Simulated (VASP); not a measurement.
# Si2Ge3 (P3m1) in VASP: a series of runs

The runs below take Si2Ge3 through single point, relaxation of cell and atoms, with PBE.

Everything below comes from runs of VASP 6.6.1. Logs are shortened: lines on timing, memory, paths and dates and some standing lists are left out, and cuts for length are marked.

### 1 The cell of the first run

It takes space group P3m1 (No. 156, trigonal). The conventional cell has a = 2.957 Å, b = 2.957 Å, c = 23.305 Å, α = 90.00°, β = 90.00°, γ = 120.00°. Within 3.8 Å of Si (site symmetry 3m) lie 3 Ge at 2.89 Å and 9 Si at 2.89 to 2.96 Å. Within 3.8 Å of Si (site symmetry 3m) lie 6 Ge at 2.89 Å and 6 Si at 2.96 Å. Si (site symmetry 3m) has 9 Si at 2.89 to 2.96 Å and 3 Ge at 2.89 Å within 3.8 Å. Si (site symmetry 3m) has 6 Ge at 2.89 Å and 6 Si at 2.96 Å within 3.8 Å. Within 3.8 Å of Ge (site symmetry 3m) lie 9 Ge at 2.89 to 2.96 Å and 3 Si at 2.89 Å. Ge (site symmetry 3m) has 3 Si at 2.89 Å and 9 Ge at 2.89 to 2.96 Å within 3.8 Å. Ge (site symmetry 3m) has 6 Si at 2.89 Å and 6 Ge at 2.96 Å within 3.8 Å. Ge (site symmetry 3m) has 3 Si at 2.89 Å and 9 Ge at 2.89 to 2.96 Å within 3.8 Å.

### 2 Single point, PBE

INCAR

```
PREC = Accurate ; ENCUT = 520
EDIFF = 1E-6 ; ISMEAR = 0
SIGMA = 0.1 ; LREAL = False
LASPH = True ; NELM = 80
ALGO = Normal ; ISIF = 2
LWAVE = False ; LCHARG = False
GGA = PE ; NBANDS = 61
```

KPOINTS

```
regular mesh
0
Gamma
  6 6 1
```

POSCAR

```
Si2Ge3
1.0
    2.9571190400      0.0000000000      0.0000000000
   -1.4785595200      2.5609402100      0.0000000000
    0.0000000000      0.0000000000     23.3051954900
Si Ge
4 6
Direct
    0.3333333300      0.6666666700      0.6500000000
    0.6666666700      0.3333333300      0.3500000000
    0.6666666700      0.3333333300      0.5500000000
    0.6666666700      0.3333333300      0.9500000000
    0.3333333300      0.6666666700      0.0500000000
    0.3333333300      0.6666666700      0.2500000000
    0.3333333300      0.6666666700      0.4500000000
    0.3333333300      0.6666666700      0.8500000000
    0.6666666700      0.3333333300      0.1500000000
    0.6666666700      0.3333333300      0.7500000000
```

Potentials or basis: VASP PAW PBE potentials, release 64 (Si, Ge_d).

On the command line:

```sh
> cat potpaw_PBE.64/Si/POTCAR potpaw_PBE.64/Ge_d/POTCAR > POTCAR
> mpirun -np 1 vasp_std > vasp.out
```

OUTCAR:

```text
PREC = Accurate
   ENCUT = 520
   EDIFF = 1E-6
   ISMEAR = 0
   LREAL = False
   LASPH = True
   NELM = 80
   ISIF = 2
   GGA = PE

 ion  position               nearest neighbor table
   1  0.333  0.667  0.650-   3 2.89  10 2.89   3 2.89  10 2.89   3 2.89  10 2.89
   2  0.667  0.333  0.350-   6 2.89   7 2.89   6 2.89   7 2.89   6 2.89   7 2.89
   3  0.667  0.333  0.550-   7 2.89   1 2.89   7 2.89   1 2.89   7 2.89   1 2.89
   4  0.667  0.333  0.950-   5 2.89   8 2.89   5 2.89   8 2.89   5 2.89   8 2.89
   5  0.333  0.667  0.050-   4 2.89   9 2.89   4 2.89   9 2.89   4 2.89   9 2.89
   6  0.333  0.667  0.250-   2 2.89   9 2.89   2 2.89   9 2.89   2 2.89   9 2.89
   7  0.333  0.667  0.450-   3 2.89   2 2.89   3 2.89   2 2.89   3 2.89   2 2.89
   8  0.333  0.667  0.850-   4 2.89  10 2.89   4 2.89  10 2.89   4 2.89  10 2.89
   9  0.667  0.333  0.150-   5 2.89   6 2.89   5 2.89   6 2.89   5 2.89   6 2.89
  10  0.667  0.333  0.750-   1 2.89   8 2.89   1 2.89   8 2.89   1 2.89   8 2.89

  LATTYP: Found a hexagonal cell.
 ALAT       =     2.9571190400
 C/A-ratio  =     7.8810474569

  Lattice vectors:

 A1 = (   2.9571190400,   0.0000000000,   0.0000000000)
 A2 = (  -1.4785595200,   2.5609402100,   0.0000000000)
 A3 = (   0.0000000000,   0.0000000000,  23.3051954900)

Analysis of symmetry for initial positions (statically):
=====================================================================
 Subroutine PRICEL returns:
 Original cell was already a primitive cell.

 Routine SETGRP: Setting up the symmetry group for a
 hexagonal supercell.

 Subroutine GETGRP returns: Found  6 space group operations
 (whereof  6 operations were pure point group operations)
 out of a pool of 24 trial point group operations.

The static configuration has the point symmetry C_3v.

Analysis of symmetry for dynamics (positions and initial velocities):
=====================================================================
 Subroutine PRICEL returns:
 Original cell was already a primitive cell.

 Routine SETGRP: Setting up the symmetry group for a
 hexagonal supercell.

 Subroutine GETGRP returns: Found  6 space group operations
 (whereof  6 operations were pure point group operations)
 out of a pool of 24 trial point group operations.

The dynamic configuration has the point symmetry C_3v.

 Subroutine INISYM returns: Found  6 space group operations
[... 94 lines left out ...]
   NELM   =     80;   NELMIN=  2; NELMDL= -5     # of ELM steps
   EDIFF  = 0.1E-05   stopping-criterion for ELM
   LREAL  =      F    real-space projection
[... 7 lines left out ...]
   TEBEG  =    0.0;   TEEND  =   0.0 temperature during run
   PSTRESS=    0.0 pullay stress
   NELECT =     100.0000    total number of electrons
   NUPDOWN=      -1.0000    fix difference up-down
   EMIN   =  10.00;   EMAX   =-10.00  energy-range for DOS
   EFERMI =   0.00;   METHOD = LEGACY
   ISMEAR =     0;   SIGMA  =   0.10  broadening in eV -4-tet -1-fermi 0-gaus
   EFERMI_NEDOS =   21; number of points for ismear=-14 and -15
   IALGO  =     38    algorithm
   IMIX   =      4    mixing-type and parameters
     AMIX     =   0.40;   BMIX     =  1.00
     AMIX_MAG =   1.60;   BMIX_MAG =  1.00
  volume/ion in A,a.u.               =      17.65       119.10
  Fermi-wavevector in a.u.,A,eV,Ry     =   1.354673  2.559961 24.968584  1.835139
  Thomas-Fermi vector in A             =   2.481825
   LORBIT       =      0    0 simple, 1 ext, 2 COOP (PROOUT), +10 PAW based schemes
   GGA     = PE    functional components
   LHFCALC =     F    Hartree Fock is set to
   AEXX    =    0.0000 exact exchange contribution
   IVDW    =     0    specifies the selected vdW correction
   LEPSILON=     F    determine dielectric tensor
   LRPA    =     F    only Hartree local field effects (RPA)
 non-spin polarized calculation
 Gauss-broadening in eV      SIGMA  =   0.10
  energy-cutoff  :      520.00
  volume of cell :      176.49
 maximum number of plane-waves:      4851
 NGX is ok and might be reduce to    24

 number of electron     100.0000034 magnetization

 Free energy of the ion-electron system (eV)
  ---------------------------------------------------
  ext. energy  EPLUGINS =         0.00000000
  ---------------------------------------------------
  free energy    TOTEN  =       -43.67422160 eV

  energy without entropy =      -43.62840651  energy(sigma->0) =      -43.65131405

 E-fermi :   7.5451     XC(G=0): -11.1490

 val. band max:        7.5134882191   @ k =   0.3333   0.1667   0.0000
 cond. band min:       7.5834701485   @ k =   0.1667   0.1667   0.0000
 fundamental gap:      0.0699819294
 Fermi energy:         7.5451282294

 k-point     1 :       0.0000    0.0000    0.0000
  band No.  band energies     occupation
      1     -17.2163      2.00000
      2     -17.2095      2.00000
      3     -17.2027      2.00000
      4     -17.2027      2.00000
      5     -17.2024      2.00000
      6     -17.2024      2.00000
[... 437 lines left out ...]
     60       8.2839      0.00000
     61       8.3470      0.00000

------------------------ aborting loop because EDIFF is reached ----------------------------------------

  FORCE on cell =-STRESS in cart. coord.  units (eV):
  Direction    XX          YY          ZZ          XY          YZ          ZX
  --------------------------------------------------------------------------------------
  -------------------------------------------------------------------------------------
  Total        1.7797777      1.7797777     -7.2045309      0.0000000      0.0000000      0.0000000
  in kB       16.1568001     16.1568001    -65.4026418      0.0000000      0.0000000      0.0000000
  external PRESSURE =     -11.0296805 kB  Pullay stress =       0.0000000 kB

 VOLUME and BASIS-vectors are now :
 -----------------------------------------------------------------------------
  energy-cutoff  :      520.00
  volume of cell :      176.49
      direct lattice vectors                 reciprocal lattice vectors
     2.957119040  0.000000000  0.000000000     0.338166975  0.195240794  0.000000000
    -1.478559520  2.560940210  0.000000000     0.000000000  0.390481588  0.000000000
     0.000000000  0.000000000 23.305195490     0.000000000  0.000000000  0.042908887

 POSITION                                       TOTAL-FORCE (eV/Angst)
 -----------------------------------------------------------------------------------
     -0.00000      1.70729     15.14838         0.000000     -0.000000     -0.467882
      1.47856      0.85365      8.15682         0.000000      0.000000      0.009748
      1.47856      0.85365     12.81786         0.000000      0.000000      0.470566
      1.47856      0.85365     22.13994        -0.000000      0.000000      0.000176
     -0.00000      1.70729      1.16526        -0.000000      0.000000     -0.465322
     -0.00000      1.70729      5.82630         0.000000     -0.000000      0.455040
     -0.00000      1.70729     10.48734         0.000000      0.000000     -0.012011
     -0.00000      1.70729     19.80942         0.000000      0.000000      0.454496
      1.47856      0.85365      3.49578        -0.000000     -0.000000      0.011836
      1.47856      0.85365     17.47890        -0.000000      0.000000     -0.456648
 -----------------------------------------------------------------------------------
    total drift:                                0.000014     -0.000008     -0.000269

  FREE ENERGIE OF THE ION-ELECTRON SYSTEM (eV)
  ---------------------------------------------------
  free  energy   TOTEN  =       -43.6742215967 eV

  energy  without entropy=      -43.6284065098  energy(sigma->0) =      -43.65131405
```

stdout:

```text
POSCAR found type information on POSCAR SiGe
 POSCAR found :  2 types and      10 ions
 scaLAPACK will be used
 LDA part: xc-table for (Slater+PW92), standard interpolation
 POSCAR, INCAR and KPOINTS ok, starting setup
 FFT: planning ... GRIDC
 FFT: planning ... GRID_SOFT
 FFT: planning ... GRID
 WAVECAR not read
 entering main loop
```

Wall time 1.9 min (1 thread of Intel Xeon 6975P-C (Granite Rapids), shared host); peak memory 0.31 GiB.

Results:

| Item | Value |
| --- | --- |
| Free energy | -43.6742 eV |
| Pressure | -1.1 GPa |
| Largest force | 0.471 eV/Å |
| Band gap on the k mesh | zero (bands 50 and 51 overlap by 8.60 eV) |

Forces on the atoms (eV/Å):
```
Si   0.000  0.000 -0.468
Si   0.000  0.000  0.010
Si   0.000  0.000  0.471
Si   0.000  0.000  0.000
Ge   0.000  0.000 -0.465
Ge   0.000  0.000  0.455
Ge   0.000  0.000 -0.012
Ge   0.000  0.000  0.454
Ge   0.000  0.000  0.012
Ge   0.000  0.000 -0.457
```

Caveat: the k points lie up to 0.41 Å⁻¹ apart, too coarse for converged energies and pressures of a metal.

(Part 1 of 2 ends here.)

The gap in the log of VASP goes by the Fermi energy; the results here count the filled bands.